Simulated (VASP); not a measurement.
# TaTe in VASP: further runs

Runs on TaTe. Level: PBEsol. Tasks: single point.

Everything below comes from runs of VASP 6.6.1. Logs are shortened: lines on timing, memory, paths and dates and some standing lists are left out, and cuts for length are marked.

**1. The cell of the first run**

Symmetry: F-43m, No. 216, cubic system. Conventional cell: a = 6.149 Å, b = 6.149 Å, c = 6.149 Å, α = 90.00°, β = 90.00°, γ = 90.00°. Ta (site symmetry -43m) has 4 Te at 2.66 Å within 3.5 Å. Te (site symmetry -43m) has 4 Ta at 2.66 Å within 3.5 Å.

**2. Single point, PBEsol, collinear spin (29.07 Å³/atom)**

INCAR reads:

```
SYSTEM = TaTe
ALGO     = Normal         ! electronic algorithm
EDIFF    = 1E-7           ! SCF threshold, eV
ENCUT    = 520            ! plane-wave cutoff, eV
GGA      = PS             ! functional
ISIF     = 2              ! what is computed and relaxed
ISMEAR   = 0              ! smearing method
ISPIN    = 2              ! spin polarisation
LASPH    = .TRUE.         ! aspherical terms in the spheres
LCHARG   = .FALSE.        ! write CHGCAR
LMAXMIX  = 4              ! l up to which the mixer works
LORBIT   = 11             ! projections on sites
LREAL    = .FALSE.        ! projectors in reciprocal space
LWAVE    = .FALSE.        ! write WAVECAR
MAGMOM   = 1.14 0         ! initial moments
NBANDS   = 20             ! bands
NELM     = 150            ! most SCF steps
PREC     = Accurate       ! precision mode
SIGMA    = 0.05           ! smearing width, eV
```

KPOINTS reads:

```
k-points
0
G
  8 8 8
  0 0 0
```

POSCAR reads:

```
TaTe
1.0
    0.0000000000      3.0747286287      3.0747286287
    3.0747286287      0.0000000000      3.0747286287
    3.0747286287      3.0747286287      0.0000000000
Ta Te
1 1
Direct
    0.0000000000      0.0000000000      0.0000000000
    0.2500000000      0.2500000000      0.2500000000
```

Potentials or basis: VASP PAW PBE potentials, release 64 (Ta_pv, Te).

Launch:

```bash
$ cat potpaw_PBE.64/Ta_pv/POTCAR potpaw_PBE.64/Te/POTCAR > POTCAR
$ mpirun -np 1 vasp_std > vasp.out
```

OUTCAR:

```text
SYSTEM = TaTe
   EDIFF = 1E-7
   ENCUT = 520
   GGA = PS
   ISIF = 2
   ISMEAR = 0
   ISPIN = 2
   LASPH = .TRUE.
   LORBIT = 11
   LREAL = .FALSE.
   NELM = 150
   PREC = Accurate

 ion  position               nearest neighbor table
   1  0.000  0.000  0.000-   2 2.66   2 2.66   2 2.66   2 2.66
   2  0.250  0.250  0.250-   1 2.66   1 2.66   1 2.66   1 2.66

  LATTYP: Found a face centered cubic cell.
 ALAT       =     6.1494572574

  Lattice vectors:

 A1 = (   0.0000000000,   3.0747286287,   3.0747286287)
 A2 = (   3.0747286287,   0.0000000000,   3.0747286287)
 A3 = (   3.0747286287,   3.0747286287,   0.0000000000)

Analysis of symmetry for initial positions (statically):
=====================================================================
 Subroutine PRICEL returns:
 Original cell was already a primitive cell.

 Routine SETGRP: Setting up the symmetry group for a
 face centered cubic supercell.

 Subroutine GETGRP returns: Found 24 space group operations
 (whereof 24 operations were pure point group operations)
 out of a pool of 48 trial point group operations.

The static configuration has the point symmetry T_d .

Analysis of symmetry for dynamics (positions and initial velocities):
=====================================================================
 Subroutine PRICEL returns:
 Original cell was already a primitive cell.

 Routine SETGRP: Setting up the symmetry group for a
 face centered cubic supercell.

 Subroutine GETGRP returns: Found 24 space group operations
 (whereof 24 operations were pure point group operations)
 out of a pool of 48 trial point group operations.

The dynamic configuration has the point symmetry T_d .

Analysis of structural, dynamic, and magnetic symmetry:
=====================================================================
 Subroutine PRICEL returns:
 Original cell was already a primitive cell.

 Routine SETGRP: Setting up the symmetry group for a
 face centered cubic supercell.

 Subroutine GETGRP returns: Found 24 space group operations
 (whereof 24 operations were pure point group operations)
 out of a pool of 48 trial point group operations.

The overall configuration has the point symmetry T_d .

 Subroutine INISYM returns: Found 24 space group operations
 (whereof 24 operations are pure point group operations),
 and found     1 'primitive' translations

----------------------------------------------------------------------------------------

                                     Primitive cell

  volume of cell :      58.1367

  direct lattice vectors                    reciprocal lattice vectors
     0.000000000  3.074728629  3.074728629    -0.162615977  0.162615977  0.162615977
     3.074728629  0.000000000  3.074728629     0.162615977 -0.162615977  0.162615977
     3.074728629  3.074728629  0.000000000     0.162615977  0.162615977 -0.162615977

  length of vectors
     4.348322927  4.348322927  4.348322927     0.281659134  0.281659134  0.281659134

  position of ions in fractional coordinates (direct lattice)
     0.000000000  0.000000000  0.000000000
     0.250000000  0.250000000  0.250000000

  ion indices of the primitive-cell ions
   primitive index   ion index
                 1           1
                 2           2

----------------------------------------------------------------------------------------

 KPOINTS: k-points

Automatic generation of k-mesh.
 Grid dimensions read from file:
 generate k-points for:    8    8    8

 Generating k-lattice:

  Cartesian coordinates                     Fractional coordinates (reciprocal lattice)
    -0.020326997  0.020326997  0.020326997     0.125000000  0.000000000  0.000000000
     0.020326997 -0.020326997  0.020326997     0.000000000  0.125000000  0.000000000
     0.020326997  0.020326997 -0.020326997     0.000000000  0.000000000  0.125000000

  Length of vectors
     0.035207392  0.035207392  0.035207392

  Shift w.r.t. Gamma in fractional coordinates (k-lattice)
     0.000000000  0.000000000  0.000000000

 Subroutine IBZKPT returns following result:
 ===========================================

 Found     29 irreducible k-points:

 Following reciprocal coordinates:
            Coordinates               Weight
  0.000000  0.000000  0.000000      1.000000
  0.125000  0.000000  0.000000      8.000000
  0.250000  0.000000  0.000000      8.000000
  0.375000  0.000000  0.000000      8.000000
  0.500000  0.000000  0.000000      4.000000
  0.125000  0.125000  0.000000      6.000000
[... 16 lines left out ...]
  0.500000  0.250000  0.125000     48.000000
 -0.375000  0.250000  0.125000     24.000000
 [... further k-points ...]
   k-points           NKPTS =     29   k-points in BZ     NKDIM =     29   number of bands    NBANDS=     20
   number of dos      NEDOS =    301   number of ions     NIONS =      2
   total plane-waves  NPLWV =  32768
   dimension x,y,z NGX =    32 NGY =   32 NGZ =   32
   dimension x,y,z NGXF=    64 NGYF=   64 NGZF=   64
   ions per type =               1   1
   NGX,Y,Z   is equivalent  to a cutoff of  12.23, 12.23, 12.23 a.u.
   NGXF,Y,Z  is equivalent  to a cutoff of  24.47, 24.47, 24.47 a.u.
 SYSTEM =  TaTe
   PREC   = accura    normal or accurate (medium, high low for compatibility)
   ISTART =      0    job   : 0-new  1-cont  2-samecut
   ICHARG =      2    charge: 1-file 2-atom 10-const
   ISPIN  =      2    spin polarized calculation?
   LNONCOLLINEAR =      F non collinear calculations
   LSORBIT =      F    spin-orbit coupling
   LASPH  =      T    aspherical Exc in radial PAW
   ENCUT  =  520.0 eV  38.22 Ry    6.18 a.u.   8.08  8.08  8.08*2*pi/ulx,y,z
   NELM   =    150;   NELMIN=  2; NELMDL= -5     # of ELM steps
   EDIFF  = 0.1E-06   stopping-criterion for ELM
   LREAL  =      F    real-space projection
   EDIFFG = 0.1E-05   stopping-criterion for IOM
   NSW    =      0    number of steps for IOM
   IBRION =     -1    ionic relax: 0-MD 1-quasi-New 2-CG
   NFREE  =      0    steps in history (QN), initial steepest desc. (CG)
   ISIF   =      2    stress and relaxation
   ISYM   =      2    0-nonsym 1-usesym 2-fastsym
   POTIM  = 0.5000    time-step for ionic-motion
   TEBEG  =    0.0;   TEEND  =   0.0 temperature during run
   PSTRESS=    0.0 pullay stress
   NELECT =      17.0000    total number of electrons
   NUPDOWN=      -1.0000    fix difference up-down
   EMIN   =  10.00;   EMAX   =-10.00  energy-range for DOS
   EFERMI =   0.00;   METHOD = LEGACY
   ISMEAR =     0;   SIGMA  =   0.05  broadening in eV -4-tet -1-fermi 0-gaus
   EFERMI_NEDOS =   21; number of points for ismear=-14 and -15
   IALGO  =     38    algorithm
   IMIX   =      4    mixing-type and parameters
     AMIX     =   0.40;   BMIX     =  1.00
     AMIX_MAG =   1.60;   BMIX_MAG =  1.00
  volume/ion in A,a.u.               =      29.07       196.16
  Fermi-wavevector in a.u.,A,eV,Ry     =   1.086612  2.053398 16.064737  1.180725
  Thomas-Fermi vector in A             =   2.222752
   LORBIT       =     11    0 simple, 1 ext, 2 COOP (PROOUT), +10 PAW based schemes
   GGA     = PS    functional components
   LHFCALC =     F    Hartree Fock is set to
   AEXX    =    0.0000 exact exchange contribution
   IVDW    =     0    specifies the selected vdW correction
   LEPSILON=     F    determine dielectric tensor
   LRPA    =     F    only Hartree local field effects (RPA)
 spin polarized calculation
 Gauss-broadening in eV      SIGMA  =   0.05
  energy-cutoff  :      520.00
  volume of cell :       58.14
 maximum number of plane-waves:      1588
   NGX = 17   NGY = 17   NGZ = 17

 number of electron      17.0000002 magnetization       1.7001218

 Free energy of the ion-electron system (eV)
  ---------------------------------------------------
  ext. energy  EPLUGINS =         0.00000000
  ---------------------------------------------------
  free energy    TOTEN  =       -13.96983800 eV

  energy without entropy =      -13.96700322  energy(sigma->0) =      -13.96842061

 E-fermi :   5.2672     XC(G=0):  -9.8463

 val. band max:        5.2624274490   @ k =  -0.3750   0.5000   0.1250
 cond. band min:       5.2916405459   @ k =  -0.3750   0.2500   0.0000
 fundamental gap:      0.0292130968
 Fermi energy:         5.2672211560

 spin component 1

 k-point     1 :       0.0000    0.0000    0.0000
  band No.  band energies     occupation
      1     -29.8288      1.00000
      2     -29.8288      1.00000
      3     -29.8288      1.00000
      4      -7.9151      1.00000
      5       0.9769      1.00000
      6       0.9769      1.00000
[... 12 lines left out ...]
     19      15.7952      0.00000
     20      15.7952      0.00000
[... 507 lines left out ...]
 k-point    24 :      -0.3750    0.2500    0.1250
  band No.  band energies     occupation
      1     -29.8571      1.00000
      2     -29.8400      1.00000
      3     -29.8358      1.00000
      4      -6.9025      1.00000
      5      -0.2614      1.00000
      6       0.7081      1.00000
[... 12 lines left out ...]
     19      17.0423      0.00000
     20      18.5211      0.00000

 [... further k-points ...]

 spin component 2

 k-point     1 :       0.0000    0.0000    0.0000
  band No.  band energies     occupation
      1     -29.1195      1.00000
      2     -29.1195      1.00000
      3     -29.1195      1.00000
      4      -7.7433      1.00000
      5       1.3488      1.00000
      6       1.3488      1.00000
[... 12 lines left out ...]
     19      16.1592      0.00000
     20      16.1592      0.00000
[... 507 lines left out ...]
 k-point    24 :      -0.3750    0.2500    0.1250
  band No.  band energies     occupation
      1     -29.1483      1.00000
      2     -29.1308      1.00000
      3     -29.1265      1.00000
      4      -6.8018      1.00000
      5       0.1279      1.00000
      6       1.0950      1.00000
[... 12 lines left out ...]
     19      17.4915      0.00000
     20      18.9510      0.00000

 [... further k-points ...]

------------------------ aborting loop because EDIFF is reached ----------------------------------------

  FORCE on cell =-STRESS in cart. coord.  units (eV):
  Direction    XX          YY          ZZ          XY          YZ          ZX
  --------------------------------------------------------------------------------------
  -------------------------------------------------------------------------------------
  Total        1.0922394      1.0922394      1.0922394      0.0000000      0.0000000     -0.0000000
  in kB       30.1008022     30.1008022     30.1008022      0.0000000      0.0000000     -0.0000000
  external PRESSURE =      30.1008022 kB  Pullay stress =       0.0000000 kB

 VOLUME and BASIS-vectors are now :
 -----------------------------------------------------------------------------
  energy-cutoff  :      520.00
  volume of cell :       58.14
      direct lattice vectors                 reciprocal lattice vectors
     0.000000000  3.074728629  3.074728629    -0.162615977  0.162615977  0.162615977
     3.074728629  0.000000000  3.074728629     0.162615977 -0.162615977  0.162615977
     3.074728629  3.074728629  0.000000000     0.162615977  0.162615977 -0.162615977

 POSITION                                       TOTAL-FORCE (eV/Angst)
 -----------------------------------------------------------------------------------
      0.00000      0.00000      0.00000         0.000000      0.000000      0.000000
      1.53736      1.53736      1.53736        -0.000000     -0.000000     -0.000000
 -----------------------------------------------------------------------------------
    total drift:                                0.000000      0.000000      0.000000

  FREE ENERGIE OF THE ION-ELECTRON SYSTEM (eV)
  ---------------------------------------------------
  free  energy   TOTEN  =       -13.9698379985 eV

  energy  without entropy=      -13.9670032207  energy(sigma->0) =      -13.96842061

 total charge

# of ion       s       p       d       tot
------------------------------------------
    1        0.295   6.080   2.493   8.868
    2        1.328   2.131   0.116   3.575
--------------------------------------------------
tot          1.623   8.211   2.609  12.443

 magnetization (x)

# of ion       s       p       d       tot
------------------------------------------
    1        0.042   0.010   1.118   1.170
    2       -0.011  -0.051   0.054  -0.007
--------------------------------------------------
tot          0.031  -0.041   1.172   1.163
```

Run time: 61 s. Hardware: 1 thread of Intel Xeon Platinum 8488C (Sapphire Rapids), shared host; peak memory 0.23 GiB.

Results:

* Free energy: -13.9698 eV
* Pressure: 3.0 GPa
* Net moment: 1.70 μB per cell
* Site moments: Ta +1.17; Te -0.01 μB
* Valence electrons inside the program's atomic spheres: Ta 8.87; Te 3.58

Levels at points of the mesh, in eV from the Fermi level:
Spin up:
```tsv
k point	band 6	band 7	band 8	band 9	band 10	band 11	band 12	band 13
(0.00, 0.00, 0.00)	-4.29	-4.29	-0.49	-0.49	0.86	4.47	4.47	4.47
(0.50, 0.00, 0.00)	-4.01	-4.01	-0.30	-0.19	-0.19	2.09	2.09	2.78
(0.50, 0.50, 0.00)	-3.51	-3.51	-1.50	-0.80	0.15	0.74	0.74	5.75
```
Spin down:
```tsv
k point	band 4	band 5	band 6	band 7	band 8	band 9	band 10	band 11	band 12	band 13
(0.00, 0.00, 0.00)	-13.01	-3.92	-3.92	-3.92	0.66	0.66	1.26	4.89	4.89	4.89
(0.50, 0.00, 0.00)	-12.21	-5.41	-3.62	-3.62	0.42	0.91	0.91	2.64	2.64	3.24
(0.50, 0.50, 0.00)	-11.92	-5.69	-3.25	-3.25	-0.97	0.21	1.42	1.46	1.46	6.29
```

Caveat: the cell stands under pressure; the PAW data sets were made with another functional, which shifts forces and pressure a little; spin-orbit coupling is left out, which moves the levels of the heavy elements.

**3. Single point, PBEsol, collinear spin (30.89 Å³/atom)**

This run uses another cell than the first one, of 30.89 Å³/atom.

INCAR reads:

```
SYSTEM = TaTe
PREC     = Accurate       ! precision mode
ENCUT    = 520            ! plane-wave cutoff, eV
EDIFF    = 1E-7           ! SCF threshold, eV
ISMEAR   = 0              ! smearing method
SIGMA    = 0.05           ! smearing width, eV
LREAL    = .False.        ! projectors in reciprocal space
LASPH    = .True.         ! aspherical terms in the spheres
NELM     = 150            ! most SCF steps
ALGO     = Normal         ! electronic algorithm
ISIF     = 2              ! what is computed and relaxed
LWAVE    = .False.        ! write WAVECAR
LCHARG   = .False.        ! write CHGCAR
ISPIN    = 2              ! spin polarisation
MAGMOM   = 1.29 0         ! initial moments
LORBIT   = 11             ! projections on sites
LMAXMIX  = 4              ! l up to which the mixer works
GGA      = PS             ! functional
NBANDS   = 20             ! bands
```

KPOINTS reads:

```
regular mesh
0
Gamma
  8 8 8
  0 0 0
```

POSCAR reads:

```
TaTe
1.0
    0.0000000000      3.1374954486      3.1374954486
    3.1374954486      0.0000000000      3.1374954486
    3.1374954486      3.1374954486      0.0000000000
Ta Te
1 1
Direct
    0.0000000000      0.0000000000      0.0000000000
    0.2500000000      0.2500000000      0.2500000000
```

Potentials or basis: VASP PAW PBE potentials, release 64 (Ta_pv, Te).

Launch:

```bash
$ cat potpaw_PBE.64/Ta_pv/POTCAR potpaw_PBE.64/Te/POTCAR > POTCAR
$ mpirun -np 1 vasp_std > vasp.out
```

OUTCAR:

```text
SYSTEM = TaTe
   PREC = Accurate
   ENCUT = 520
   EDIFF = 1E-7
   ISMEAR = 0
   LREAL = .False.
   LASPH = .True.
   NELM = 150
   ISIF = 2
   ISPIN = 2
   LORBIT = 11
   GGA = PS

 ion  position               nearest neighbor table
   1  0.000  0.000  0.000-   2 2.72   2 2.72   2 2.72   2 2.72
   2  0.250  0.250  0.250-   1 2.72   1 2.72   1 2.72   1 2.72

  LATTYP: Found a face centered cubic cell.
 ALAT       =     6.2749908972

  Lattice vectors:

 A1 = (   0.0000000000,   3.1374954486,   3.1374954486)
 A2 = (   3.1374954486,   0.0000000000,   3.1374954486)
 A3 = (   3.1374954486,   3.1374954486,   0.0000000000)

Analysis of symmetry for initial positions (statically):
=====================================================================
 Subroutine PRICEL returns:
 Original cell was already a primitive cell.

 Routine SETGRP: Setting up the symmetry group for a
 face centered cubic supercell.

 Subroutine GETGRP returns: Found 24 space group operations
[... 749 lines left out ...]
      3     -29.6194      1.00000
      4      -8.0014      1.00000
      5       1.0266      1.00000
      6       1.0266      1.00000
[... 541 lines left out ...]
     19      16.5662      0.00000
     20      17.9991      0.00000

 [... further k-points ...]

------------------------ aborting loop because EDIFF is reached ----------------------------------------

  FORCE on cell =-STRESS in cart. coord.  units (eV):
  Direction    XX          YY          ZZ          XY          YZ          ZX
  --------------------------------------------------------------------------------------
  -------------------------------------------------------------------------------------
  Total       -0.5533200     -0.5533200     -0.5533200      0.0000000      0.0000000     -0.0000000
  in kB      -14.3518421    -14.3518421    -14.3518421      0.0000000      0.0000000     -0.0000000
  external PRESSURE =     -14.3518421 kB  Pullay stress =       0.0000000 kB

 VOLUME and BASIS-vectors are now :
 -----------------------------------------------------------------------------
  energy-cutoff  :      520.00
  volume of cell :       61.77
      direct lattice vectors                 reciprocal lattice vectors
     0.000000000  3.137495449  3.137495449    -0.159362781  0.159362781  0.159362781
     3.137495449  0.000000000  3.137495449     0.159362781 -0.159362781  0.159362781
     3.137495449  3.137495449  0.000000000     0.159362781  0.159362781 -0.159362781

 POSITION                                       TOTAL-FORCE (eV/Angst)
 -----------------------------------------------------------------------------------
      0.00000      0.00000      0.00000        -0.000000     -0.000000     -0.000000
      1.56875      1.56875      1.56875         0.000000      0.000000      0.000000
 -----------------------------------------------------------------------------------
    total drift:                                0.000000      0.000000      0.000000

  FREE ENERGIE OF THE ION-ELECTRON SYSTEM (eV)
  ---------------------------------------------------
  free  energy   TOTEN  =       -13.9861838914 eV

  energy  without entropy=      -13.9820409388  energy(sigma->0) =      -13.98411242

 total charge

# of ion       s       p       d       tot
------------------------------------------
    1        0.285   6.066   2.445   8.796
    2        1.326   2.096   0.099   3.522
--------------------------------------------------
tot          1.611   8.162   2.544  12.318

 magnetization (x)

# of ion       s       p       d       tot
------------------------------------------
    1        0.046   0.013   1.279   1.338
    2       -0.012  -0.064   0.055  -0.022
--------------------------------------------------
tot          0.034  -0.051   1.334   1.316
```

It took 81 s on 1 thread of Intel Xeon Platinum 8488C (Sapphire Rapids), shared host; peak memory 0.26 GiB.

Results:

```
Free energy                                           : -13.9862 eV
Pressure                                              : -1.4 GPa
Net moment                                            : 1.98 μB per cell
Site moments                                          : Ta +1.34; Te -0.02 μB
Valence electrons inside the program's atomic spheres : Ta 8.80; Te 3.52
```

Caveat: the PAW data sets were made with another functional, which shifts forces and pressure a little; spin-orbit coupling is left out, which moves the levels of the heavy elements.

(Part 1 of 2 ends here.)
